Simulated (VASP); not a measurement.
# LaFeSiO (P4/nmm) in VASP: notebook

Runs on LaFeSiO. Level: PBE. Tasks: single point.

Program: VASP 6.6.1. These are calculated values, not measurements. Logs are shortened: lines on timing, memory, paths and dates and some standing lists are left out, and cuts for length are marked.

## 1. The cell of the first run

It takes space group P4/nmm (No. 129, tetragonal). The conventional cell has a = 4.135 Å, b = 4.135 Å, c = 8.235 Å, α = 90.00°, β = 90.00°, γ = 90.00°. Within 3.2 Å of La (site symmetry 4mm) lie 4 O at 2.40 Å. Within 3.0 Å of Fe (site symmetry -4m2) lie 4 Si at 2.24 Å and 4 Fe at 2.92 Å. Si (site symmetry 4mm) has 4 Fe at 2.24 Å within 3.0 Å. Within 3.2 Å of O (site symmetry -4m2) lie 4 La at 2.40 Å and 4 O at 2.92 Å.

## 2. Single point, PBE (17.60 Å³/atom)

The input, INCAR:

```
SYSTEM = LaFeSiO
ALGO = Normal
EDIFF = 1E-6
ENCUT = 520
GGA = PE
ISIF = 2
ISMEAR = 0
LASPH = .True.
LCHARG = .False.
LREAL = .False.
LWAVE = .False.
NBANDS = 39
NELM = 100
PREC = Accurate
SIGMA = 0.05
```

The input, KPOINTS:

```
k-points
0
Gamma
  8 8 4
  0 0 0
```

The input, POSCAR:

```
LaFeSiO
1.0
    4.1348617629      0.0000000000      0.0000000000
    0.0000000000      4.1348617629      0.0000000000
    0.0000000000      0.0000000000      8.2350558387
La Fe Si O
2 2 2 2
Direct
    0.5000000000      0.0000000000      0.1479899410
    0.0000000000      0.5000000000      0.8520100590
    0.0000000000      0.0000000000      0.5000000000
    0.5000000000      0.5000000000      0.5000000000
    0.5000000000      0.0000000000      0.6058622476
    0.0000000000      0.5000000000      0.3941377524
    0.0000000000      0.0000000000      0.0000000000
    0.5000000000      0.5000000000      0.0000000000
```

Potentials or basis: VASP PAW PBE potentials, release 64 (La, Fe, Si, O).

On the command line:

```console
> cat potpaw_PBE.64/La/POTCAR potpaw_PBE.64/Fe/POTCAR potpaw_PBE.64/Si/POTCAR potpaw_PBE.64/O/POTCAR > POTCAR
> mpirun -np 1 vasp_std > vasp.out
```

OUTCAR:

```text
SYSTEM = LaFeSiO
   EDIFF = 1E-6
   ENCUT = 520
   GGA = PE
   ISIF = 2
   ISMEAR = 0
   LASPH = .True.
   LREAL = .False.
   NELM = 100
   PREC = Accurate

 ion  position               nearest neighbor table
   1  0.500  0.000  0.148-   7 2.40   8 2.40   8 2.40   7 2.40
   2  0.000  0.500  0.852-   7 2.40   8 2.40   7 2.40   8 2.40
   3  0.000  0.000  0.500-   5 2.24   6 2.24   6 2.24   5 2.24   4 2.92   4 2.92   4 2.92   4 2.92

   4  0.500  0.500  0.500-   5 2.24   6 2.24   5 2.24   6 2.24   3 2.92   3 2.92   3 2.92   3 2.92

   5  0.500  0.000  0.606-   3 2.24   4 2.24   4 2.24   3 2.24
   6  0.000  0.500  0.394-   3 2.24   4 2.24   3 2.24   4 2.24
   7  0.000  0.000  0.000-   1 2.40   2 2.40   2 2.40   1 2.40
   8  0.500  0.500  0.000-   1 2.40   2 2.40   1 2.40   2 2.40

  LATTYP: Found a simple tetragonal cell.
 ALAT       =     4.1348617629
 C/A-ratio  =     1.9916157567

  Lattice vectors:

 A1 = (   4.1348617629,   0.0000000000,   0.0000000000)
 A2 = (   0.0000000000,   4.1348617629,   0.0000000000)
 A3 = (   0.0000000000,   0.0000000000,   8.2350558387)

Analysis of symmetry for initial positions (statically):
=====================================================================
 Subroutine PRICEL returns:
 Original cell was already a primitive cell.

 Routine SETGRP: Setting up the symmetry group for a
 simple tetragonal supercell.

 Subroutine GETGRP returns: Found 16 space group operations
 (whereof  8 operations were pure point group operations)
 out of a pool of 16 trial point group operations.

The static configuration has the point symmetry D_2d.
 The point group associated with its full space group is D_4h.

Analysis of symmetry for dynamics (positions and initial velocities):
=====================================================================
 Subroutine PRICEL returns:
 Original cell was already a primitive cell.

 Routine SETGRP: Setting up the symmetry group for a
 simple tetragonal supercell.

 Subroutine GETGRP returns: Found 16 space group operations
 (whereof  8 operations were pure point group operations)
 out of a pool of 16 trial point group operations.

The dynamic configuration has the point symmetry D_2d.
 The point group associated with its full space group is D_4h.

 Subroutine INISYM returns: Found 16 space group operations
 (whereof  8 operations are pure point group operations),
 and found     1 'primitive' translations

----------------------------------------------------------------------------------------

                                     Primitive cell

  volume of cell :     140.7954

  direct lattice vectors                    reciprocal lattice vectors
     4.134861763  0.000000000  0.000000000     0.241846054  0.000000000  0.000000000
     0.000000000  4.134861763  0.000000000     0.000000000  0.241846054  0.000000000
     0.000000000  0.000000000  8.235055839     0.000000000  0.000000000  0.121432085

  length of vectors
     4.134861763  4.134861763  8.235055839     0.241846054  0.241846054  0.121432085

  position of ions in fractional coordinates (direct lattice)
     0.500000000  0.000000000  0.147989941
     0.000000000  0.500000000  0.852010059
     0.000000000  0.000000000  0.500000000
     0.500000000  0.500000000  0.500000000
     0.500000000  0.000000000  0.605862248
     0.000000000  0.500000000  0.394137752
     0.000000000  0.000000000  0.000000000
     0.500000000  0.500000000  0.000000000

  ion indices of the primitive-cell ions
   primitive index   ion index
                 1           1
                 2           2
                 3           3
                 4           4
                 5           5
                 6           6
                 7           7
                 8           8

----------------------------------------------------------------------------------------

 KPOINTS: k-points

Automatic generation of k-mesh.
 Grid dimensions read from file:
 generate k-points for:    8    8    4

 Generating k-lattice:

  Cartesian coordinates                     Fractional coordinates (reciprocal lattice)
     0.030230757  0.000000000  0.000000000     0.125000000  0.000000000  0.000000000
     0.000000000  0.030230757  0.000000000     0.000000000  0.125000000  0.000000000
     0.000000000  0.000000000  0.030358021     0.000000000  0.000000000  0.250000000

  Length of vectors
     0.030230757  0.030230757  0.030358021

  Shift w.r.t. Gamma in fractional coordinates (k-lattice)
     0.000000000  0.000000000  0.000000000

 Subroutine IBZKPT returns following result:
 ===========================================

 Found     45 irreducible k-points:

 Following reciprocal coordinates:
            Coordinates               Weight
  0.000000  0.000000  0.000000      1.000000
  0.125000  0.000000  0.000000      4.000000
  0.250000  0.000000  0.000000      4.000000
  0.375000  0.000000  0.000000      4.000000
  0.500000  0.000000  0.000000      2.000000
  0.125000  0.125000  0.000000      4.000000
[... 16 lines left out ...]
  0.375000  0.125000  0.250000     16.000000
  0.500000  0.125000  0.250000      8.000000
 [... further k-points ...]
   k-points           NKPTS =     45   k-points in BZ     NKDIM =     45   number of bands    NBANDS=     39
   number of dos      NEDOS =    301   number of ions     NIONS =      8
   total plane-waves  NPLWV =  65536
   dimension x,y,z NGX =    32 NGY =   32 NGZ =   64
   dimension x,y,z NGXF=    64 NGYF=   64 NGZF=  128
   ions per type =               2   2   2   2
   NGX,Y,Z   is equivalent  to a cutoff of  12.87, 12.87, 12.92 a.u.
   NGXF,Y,Z  is equivalent  to a cutoff of  25.73, 25.73, 25.84 a.u.
 SYSTEM =  LaFeSiO
   PREC   = accura    normal or accurate (medium, high low for compatibility)
   ISTART =      0    job   : 0-new  1-cont  2-samecut
   ICHARG =      2    charge: 1-file 2-atom 10-const
   ISPIN  =      1    spin polarized calculation?
   LNONCOLLINEAR =      F non collinear calculations
   LSORBIT =      F    spin-orbit coupling
   LASPH  =      T    aspherical Exc in radial PAW
   ENCUT  =  520.0 eV  38.22 Ry    6.18 a.u.   7.69  7.69 15.31*2*pi/ulx,y,z
   NELM   =    100;   NELMIN=  2; NELMDL= -5     # of ELM steps
   EDIFF  = 0.1E-05   stopping-criterion for ELM
   LREAL  =      F    real-space projection
   EDIFFG = 0.1E-04   stopping-criterion for IOM
   NSW    =      0    number of steps for IOM
   IBRION =     -1    ionic relax: 0-MD 1-quasi-New 2-CG
   NFREE  =      0    steps in history (QN), initial steepest desc. (CG)
   ISIF   =      2    stress and relaxation
   ISYM   =      2    0-nonsym 1-usesym 2-fastsym
   POTIM  = 0.5000    time-step for ionic-motion
   TEBEG  =    0.0;   TEEND  =   0.0 temperature during run
   PSTRESS=    0.0 pullay stress
   NELECT =      58.0000    total number of electrons
   NUPDOWN=      -1.0000    fix difference up-down
   EMIN   =  10.00;   EMAX   =-10.00  energy-range for DOS
   EFERMI =   0.00;   METHOD = LEGACY
   ISMEAR =     0;   SIGMA  =   0.05  broadening in eV -4-tet -1-fermi 0-gaus
   EFERMI_NEDOS =   21; number of points for ismear=-14 and -15
   IALGO  =     38    algorithm
   IMIX   =      4    mixing-type and parameters
     AMIX     =   0.40;   BMIX     =  1.00
     AMIX_MAG =   1.60;   BMIX_MAG =  1.00
  volume/ion in A,a.u.               =      17.60       118.77
  Fermi-wavevector in a.u.,A,eV,Ry     =   1.218114  2.301902 20.188352  1.483802
  Thomas-Fermi vector in A             =   2.353412
   LORBIT       =      0    0 simple, 1 ext, 2 COOP (PROOUT), +10 PAW based schemes
   GGA     = PE    functional components
   LHFCALC =     F    Hartree Fock is set to
   AEXX    =    0.0000 exact exchange contribution
   IVDW    =     0    specifies the selected vdW correction
   LEPSILON=     F    determine dielectric tensor
   LRPA    =     F    only Hartree local field effects (RPA)
 non-spin polarized calculation
 Gauss-broadening in eV      SIGMA  =   0.05
  energy-cutoff  :      520.00
  volume of cell :      140.80
 maximum number of plane-waves:      3812
 NGX is ok and might be reduce to    32
   NGX = 15   NGY = 15   NGZ = 31

 number of electron      58.0000004 magnetization

 Free energy of the ion-electron system (eV)
  ---------------------------------------------------
  ext. energy  EPLUGINS =         0.00000000
  ---------------------------------------------------
  free energy    TOTEN  =       -60.33215928 eV

  energy without entropy =      -60.32757784  energy(sigma->0) =      -60.32986856

 E-fermi :   6.9801     XC(G=0): -10.4942

 val. band max:        6.9504973160   @ k =   0.5000   0.2500   0.2500
 cond. band min:       6.9849028354   @ k =   0.5000   0.2500   0.5000
 fundamental gap:      0.0344055195
 Fermi energy:         6.9801228681

 k-point     1 :       0.0000    0.0000    0.0000
  band No.  band energies     occupation
      1     -25.1085      2.00000
      2     -24.9168      2.00000
      3     -12.1174      2.00000
      4     -10.9429      2.00000
      5      -8.9872      2.00000
      6      -8.9872      2.00000
[... 31 lines left out ...]
     38       9.9274      0.00000
     39       9.9372      0.00000

 k-point     2 :       0.1250    0.0000    0.0000
  band No.  band energies     occupation
      1     -25.0958      2.00000
      2     -24.9184      2.00000
      3     -12.1440      2.00000
      4     -11.1572      2.00000
      5      -8.9650      2.00000
      6      -8.8055      2.00000
[... 913 lines left out ...]
     38       9.8566      0.00000
     39       9.9249      0.00000

 k-point    24 :       0.5000    0.1250    0.2500
  band No.  band energies     occupation
      1     -24.9686      2.00000
      2     -24.9686      2.00000
      3     -12.2146      2.00000
      4     -12.2146      2.00000
      5      -8.8282      2.00000
      6      -8.8282      2.00000
[... 31 lines left out ...]
     38       9.8445      0.00000
     39       9.9398      0.00000

 [... further k-points ...]

------------------------ aborting loop because EDIFF is reached ----------------------------------------

  FORCE on cell =-STRESS in cart. coord.  units (eV):
  Direction    XX          YY          ZZ          XY          YZ          ZX
  --------------------------------------------------------------------------------------
  -------------------------------------------------------------------------------------
  Total       -1.4958349     -1.4958349     -1.5777359      0.0000000      0.0000000     -0.0000000
  in kB      -17.0218082    -17.0218082    -17.9537987      0.0000000      0.0000000     -0.0000000
  external PRESSURE =     -17.3324717 kB  Pullay stress =       0.0000000 kB

 VOLUME and BASIS-vectors are now :
 -----------------------------------------------------------------------------
  energy-cutoff  :      520.00
  volume of cell :      140.80
      direct lattice vectors                 reciprocal lattice vectors
     4.134861763  0.000000000  0.000000000     0.241846054  0.000000000  0.000000000
     0.000000000  4.134861763  0.000000000     0.000000000  0.241846054  0.000000000
     0.000000000  0.000000000  8.235055839     0.000000000  0.000000000  0.121432085

 POSITION                                       TOTAL-FORCE (eV/Angst)
 -----------------------------------------------------------------------------------
      2.06743      0.00000      1.21871        -0.000000     -0.000000     -0.004507
      0.00000      2.06743      7.01635        -0.000000     -0.000000      0.004507
      0.00000      0.00000      4.11753        -0.000000      0.000000      0.000000
      2.06743      2.06743      4.11753        -0.000000     -0.000000      0.000000
      2.06743      0.00000      4.98931        -0.000000     -0.000000      0.003298
      0.00000      2.06743      3.24575        -0.000000     -0.000000     -0.003298
      0.00000      0.00000      0.00000        -0.000000     -0.000000      0.000000
      2.06743      2.06743      0.00000         0.000000     -0.000000      0.000000
 -----------------------------------------------------------------------------------
    total drift:                                0.000000     -0.000000     -0.000000

  FREE ENERGIE OF THE ION-ELECTRON SYSTEM (eV)
  ---------------------------------------------------
  free  energy   TOTEN  =       -60.3321592794 eV

  energy  without entropy=      -60.3275778395  energy(sigma->0) =      -60.32986856
```

It took 11 min on 1 thread of Intel Xeon 8259CL, shared host; peak memory 0.43 GiB.

Results:

```
Free energy            : -60.3322 eV
Pressure               : -1.7 GPa
Largest force          : 0.005 eV/Å
Band gap on the k mesh : zero (bands 29 and 30 overlap by 0.30 eV)
```

Forces in eV/Å, atoms in the order of the input:
```
La   0.000  0.000 -0.005
La   0.000  0.000  0.005
Fe   0.000  0.000  0.000
Fe   0.000  0.000  0.000
Si   0.000  0.000  0.003
Si   0.000  0.000 -0.003
O    0.000  0.000  0.000
O    0.000  0.000  0.000
```

Caveat: spin-orbit coupling is left out, which moves the levels of the heavy elements; the run has no spin polarisation. Spin polarisation is off, so any magnetic state and its effect on volume and gap are missing.

## 3. Single point, PBE (17.94 Å³/atom)

This run uses another cell than the first one, of 17.94 Å³/atom.

The input, INCAR:

```
SYSTEM = LaFeSiO
PREC = Accurate ; ENCUT = 520
EDIFF = 1E-6 ; ISMEAR = 0
SIGMA = 0.05 ; LREAL = .False.
LASPH = .True. ; NELM = 80
ALGO = Normal ; ISIF = 2
LWAVE = .False. ; LCHARG = .True.
GGA = PE ; LELF = .True.
LVHAR = .True. ; NBANDS = 39
```

The input, KPOINTS:

```
regular mesh
0
Gamma
  8 8 4
  0 0 0
```

The input, POSCAR:

```
LaFeSiO
1.0
    4.1505190628      0.0000000000      0.0000000000
    0.0000000000      4.1505190628      0.0000000000
    0.0000000000      0.0000000000      8.3332973687
La Fe Si O
2 2 2 2
Direct
    0.5000000000      0.0000000000      0.1465845357
    0.0000000000      0.5000000000      0.8534154643
    0.0000000000      0.0000000000      0.5000000000
    0.5000000000      0.5000000000      0.5000000000
    0.5000000000      0.0000000000      0.6043948434
    0.0000000000      0.5000000000      0.3956051566
    0.0000000000      0.0000000000      0.0000000000
    0.5000000000      0.5000000000      0.0000000000
```

Potentials or basis: VASP PAW PBE potentials, release 64 (La, Fe, Si, O).

On the command line:

```console
> cat potpaw_PBE.64/La/POTCAR potpaw_PBE.64/Fe/POTCAR potpaw_PBE.64/Si/POTCAR potpaw_PBE.64/O/POTCAR > POTCAR
> mpirun -np 1 vasp_std > vasp.out
```

OUTCAR:

```text
SYSTEM = LaFeSiO
   PREC = Accurate
   ENCUT = 520
   EDIFF = 1E-6
   ISMEAR = 0
   LREAL = .False.
   LASPH = .True.
   NELM = 80
   ISIF = 2
   GGA = PE

 ion  position               nearest neighbor table
   1  0.500  0.000  0.147-   7 2.41   8 2.41   8 2.41   7 2.41
   2  0.000  0.500  0.853-   7 2.41   8 2.41   7 2.41   8 2.41
   3  0.000  0.000  0.500-   5 2.25   6 2.25   6 2.25   5 2.25   4 2.93   4 2.93   4 2.93   4 2.93

   4  0.500  0.500  0.500-   5 2.25   6 2.25   5 2.25   6 2.25   3 2.93   3 2.93   3 2.93   3 2.93

   5  0.500  0.000  0.604-   3 2.25   4 2.25   4 2.25   3 2.25
   6  0.000  0.500  0.396-   3 2.25   4 2.25   3 2.25   4 2.25
   7  0.000  0.000  0.000-   1 2.41   2 2.41   2 2.41   1 2.41
[... 1225 lines left out ...]
  in kB      -31.8225777    -31.8225777    -32.7873558      0.0000000      0.0000000      0.0000000
  external PRESSURE =     -32.1441704 kB  Pullay stress =       0.0000000 kB

 VOLUME and BASIS-vectors are now :
 -----------------------------------------------------------------------------
  energy-cutoff  :      520.00
  volume of cell :      143.56
      direct lattice vectors                 reciprocal lattice vectors
     4.150519063  0.000000000  0.000000000     0.240933721  0.000000000  0.000000000
     0.000000000  4.150519063  0.000000000     0.000000000  0.240933721  0.000000000
     0.000000000  0.000000000  8.333297369     0.000000000  0.000000000  0.120000518

 POSITION                                       TOTAL-FORCE (eV/Angst)
 -----------------------------------------------------------------------------------
      2.07526      0.00000      1.22153        -0.000000     -0.000000     -0.007551
      0.00000      2.07526      7.11176        -0.000000     -0.000000      0.007551
      0.00000      0.00000      4.16665         0.000000      0.000000     -0.000000
      2.07526      2.07526      4.16665         0.000000     -0.000000     -0.000000
      2.07526      0.00000      5.03660         0.000000      0.000000      0.002172
      0.00000      2.07526      3.29670         0.000000     -0.000000     -0.002172
      0.00000      0.00000      0.00000        -0.000000      0.000000     -0.000000
      2.07526      2.07526      0.00000         0.000000     -0.000000     -0.000000
 -----------------------------------------------------------------------------------
    total drift:                                0.000000     -0.000000      0.000000

  FREE ENERGIE OF THE ION-ELECTRON SYSTEM (eV)
  ---------------------------------------------------
  free  energy   TOTEN  =       -60.2895041813 eV

  energy  without entropy=      -60.2847156038  energy(sigma->0) =      -60.28710989
```

OSZICAR:

```text
N       E                     dE             d eps       ncg     rms          rms(c)
DAV:   1     0.598128272257E+03    0.59813E+03   -0.21823E+04  3510   0.206E+03
DAV:   2     0.108106100530E+03   -0.49002E+03   -0.45888E+03  4214   0.382E+02
DAV:   3    -0.446807333257E+02   -0.15279E+03   -0.14819E+03  5830   0.202E+02
DAV:   4    -0.676022776850E+02   -0.22922E+02   -0.22546E+02  6264   0.887E+01
DAV:   5    -0.694270922059E+02   -0.18248E+01   -0.18045E+01  6636   0.262E+01    0.272E+01
DAV:   6    -0.905879712373E+02   -0.21161E+02   -0.38337E+02  5784   0.130E+02    0.619E+01
DAV:   7    -0.590254654204E+02    0.31563E+02   -0.10080E+02  5612   0.967E+01    0.123E+01
DAV:   8    -0.605990339128E+02   -0.15736E+01   -0.37458E+01  5887   0.317E+01    0.691E+00
DAV:   9    -0.603287357386E+02    0.27030E+00   -0.31064E+00  6013   0.139E+01    0.367E+00
DAV:  10    -0.602938187245E+02    0.34917E-01   -0.58579E-01  6310   0.482E+00    0.265E+00
DAV:  11    -0.602955205157E+02   -0.17018E-02   -0.57924E-02  6196   0.147E+00    0.159E+00
DAV:  12    -0.602916536873E+02    0.38668E-02   -0.15719E-02  6772   0.885E-01    0.742E-01
DAV:  13    -0.602899030830E+02    0.17506E-02   -0.62886E-03  6500   0.453E-01    0.403E-01
DAV:  14    -0.602896418944E+02    0.26119E-03   -0.11697E-03  6580   0.215E-01    0.229E-01
DAV:  15    -0.602895348669E+02    0.10703E-03   -0.33288E-04  6492   0.126E-01    0.952E-02
DAV:  16    -0.602895066048E+02    0.28262E-04   -0.10231E-04  6188   0.576E-02    0.270E-02
DAV:  17    -0.602895045541E+02    0.20507E-05   -0.38281E-05  6028   0.350E-02    0.121E-02
DAV:  18    -0.602895041813E+02    0.37276E-06   -0.40274E-06  4972   0.152E-02
   1 F= -.60289504E+02 E0= -.60287110E+02  d E =-.478858E-02
```

stdout:

```text
POSCAR found type information on POSCAR LaFeSiO
 POSCAR found :  4 types and       8 ions
 scaLAPACK will be used
 LDA part: xc-table for (Slater+PW92), standard interpolation
 POSCAR, INCAR and KPOINTS ok, starting setup
 FFT: planning ... GRIDC
 FFT: planning ... GRID_SOFT
 FFT: planning ... GRID
 WAVECAR not read
 entering main loop
```

Wall time 10 min (1 thread of Intel Xeon 8259CL, shared host); peak memory 0.43 GiB.

Results:

```
Free energy            : -60.2895 eV
Pressure               : -3.2 GPa
Largest force          : 0.008 eV/Å
Band gap on the k mesh : zero (bands 29 and 30 overlap by 0.28 eV)
```

Forces in eV/Å, atoms in the order of the input:
```
La   0.000  0.000 -0.008
La   0.000  0.000  0.008
Fe   0.000  0.000  0.000
Fe   0.000  0.000  0.000
Si   0.000  0.000  0.002
Si   0.000  0.000 -0.002
O    0.000  0.000  0.000
O    0.000  0.000  0.000
```

Caveat: the cell stands under tension; spin-orbit coupling is left out, which moves the levels of the heavy elements; the run has no spin polarisation. With open d or f shells a metallic result of PBE can be an artefact of self-interaction; +U or a hybrid may open a gap.
